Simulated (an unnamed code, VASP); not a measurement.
**Two plane-wave programs on Ta2Si2O**

```
CELL_PARAMETERS angstrom
1.70467 0.98419 7.12986
-1.70467 0.98419 7.12986
0.00000 -1.96838 7.12986
ATOMIC_POSITIONS crystal
Ta 0.72943 0.72943 0.72943
Ta 0.27057 0.27057 0.27057
Si 0.13718 0.13718 0.13718
Si 0.86282 0.86282 0.86282
O 0.00000 0.00000 0.00000
```

Alike in both runs: task single point; functional PBE; k mesh 6 × 6 × 6; occupations gaussian, width 0.1 eV; collinear spin.

```csv
,VASP,unnamed code
version,VASP 6.6.1,unnamed code
potentials or method,"VASP PAW PBE potentials, release 64 (Ta_pv, Si, O)","scalar-relativistic, plane waves, PAW"
plane-wave cutoff (eV),520,420
valence electrons in the cell,36,40
```

```tsv
	VASP	unnamed code	unnamed code less VASP
gap on the k mesh at the Fermi level (eV)	none	none	-
pressure (GPa)	0.2	0.1	-0.09
traceless stress, the component that is largest in VASP (GPa)	0.14	0.16	+0.024
rms of the force components (eV/Å)	0.011	0.000	-0.0110
net moment per atom (μB)	0.00	0.00	0.000
```

Atom by atom the forces differ by 0.011 eV/Å (rms over components). A gap of «none» marks a metal or a gap that the smearing closes. VASP's potentials hold 36 valence electrons a cell and the unnamed code's 40, so a difference there can come from the potentials and not from the codes. The unnamed code's warnings: seeded moment not kept.

Neither program's run includes spin-orbit coupling.

Cost of the runs:

|  | VASP | unnamed code |
| --- | --- | --- |
| wall time | not given | 6.3 s |
| run on | 1 core | 1 thread |
| processor | Intel Xeon 6975P-C (Granite Rapids) | Intel Xeon 6975P-C (Granite Rapids) |
| launch command | `mpirun -np 1 vasp_std > vasp.out` | `dft run input.yaml --threads 1 --pin off --max-ram 2560MiB --backend cpu --events-out ev --progress --plain --runs-dir out` |

Each run was timed once on a host shared with other jobs, which can slow it. A time includes anything else that the run computed. The unnamed code was a development build. These times show the scale of the cost.
